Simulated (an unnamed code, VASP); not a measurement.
One calculation of MoSe2, two programs

The input INCAR:

```
SYSTEM = MoSe2
PREC = Accurate
ENCUT = 400
EDIFF = 1E-6
ISMEAR = 0
SIGMA = 0.1
LREAL = .False.
LASPH = .True.
NELM = 120
ALGO = Normal
ISIF = 2
LWAVE = .False.
LCHARG = .True.
LDIPOL = .True.
IDIPOL = 3
DIPOL = 0.5 0.5 0.500
GGA = PE
IVDW = 12
LELF = .True.
LVHAR = .True.
LVACPOTAV = .True.
NBANDS = 20
GGA_COMPAT = .False.
NELMDL = -8
```

Contents of KPOINTS:

```
regular mesh
0
Gamma
  15 15 1
  0 0 0
```

POSCAR

```
MoSe2
1.0
    3.0720000000      0.0000000000      0.0000000000
   -1.5360000000      2.6604300404      0.0000000000
    0.0000000000      0.0000000000     32.0000000000
Mo Se
1 2
Direct
    0.0000000000      0.0000000000      0.5000000000
    0.3333333333      0.6666666667      0.5507187500
    0.6666666667      0.3333333333      0.4492812500
```

Input for the unnamed code:

```yaml
crystal:
  lattice:
    - [3.072, 0.0, 0.0]
    - [-1.536, 2.6604300404, 0.0]
    - [0.0, 0.0, 32.0]
  atoms:
    - { symbol: Mo, position: [0.0, 0.0, 0.5] }
    - { symbol: Se, position: [0.3333333333, 0.6666666667, 0.55071875] }
    - { symbol: Se, position: [0.6666666667, 0.3333333333, 0.44928125] }
  periodic: [true, true, false]
basis:
  ecutwfc: 420
kpoints:
  mp_grid: { grid: [15, 15, 1] }
hamiltonian:
  xc: pbe
  pseudopotentials: { kind: paw, paw: { folder: soft_1 } }
  dispersion: d3bj
scf:
  occupations: { method: gaussian, width: 0.1 }
output:
  forces: true
  stress: true
  eigenvalues: true
  write_density: true
  write_potential: true
  elf: true
  volumetric_format: npy
```

Alike in both runs: task single point; functional PBE; dispersion D3(BJ); k mesh 15 × 15 × 1; occupations gaussian, width 0.1 eV; no spin polarisation.

|  | VASP | unnamed code |
| --- | --- | --- |
| version | VASP 6.6.1 | unnamed code |
| potentials or method | VASP PAW PBE potentials, release 64 (Mo_sv, Se) | scalar-relativistic, plane waves, PAW |
| plane-wave cutoff (eV) | 400 | 420 |
| valence electrons in the cell | 26 | 46 |

The unnamed code gave:

- gap on the k mesh at the Fermi level (eV): none
- rms of the force components (eV/Å): 1.665
- work function, face that differs most (eV): 4.42

**Question.** Estimate VASP's values.

**Answer.** gap on the k mesh at the Fermi level (eV): none; rms of the force components (eV/Å): 1.696; work function, face that differs most (eV): 4.42.

Atom by atom the forces differ by 0.031 eV/Å (rms over components). A gap of «none» marks a metal or a gap that the smearing closes. VASP's potentials hold 26 valence electrons a cell and the unnamed code's 46, so a difference there can come from the potentials and not from the codes. The unnamed code's warnings: xc potential rough in thin density.

Run times:

|  | unnamed code | VASP |
| --- | --- | --- |
| wall time | 6.7 s | not given |
| run on | 2 threads | 1 core |
| processor | Intel Xeon 6975P-C (Granite Rapids) | AMD EPYC 7R13 |
| launch command | `dft run input.yaml --threads 2 --pin off --max-ram 6144MiB --backend cpu --events-out ev --progress --plain --runs-dir out` | `mpirun -np 1 vasp_std > vasp.out` |

Each run was timed once on a host shared with other jobs, which can slow it. A time includes anything else that the run computed. The unnamed code was a development build.
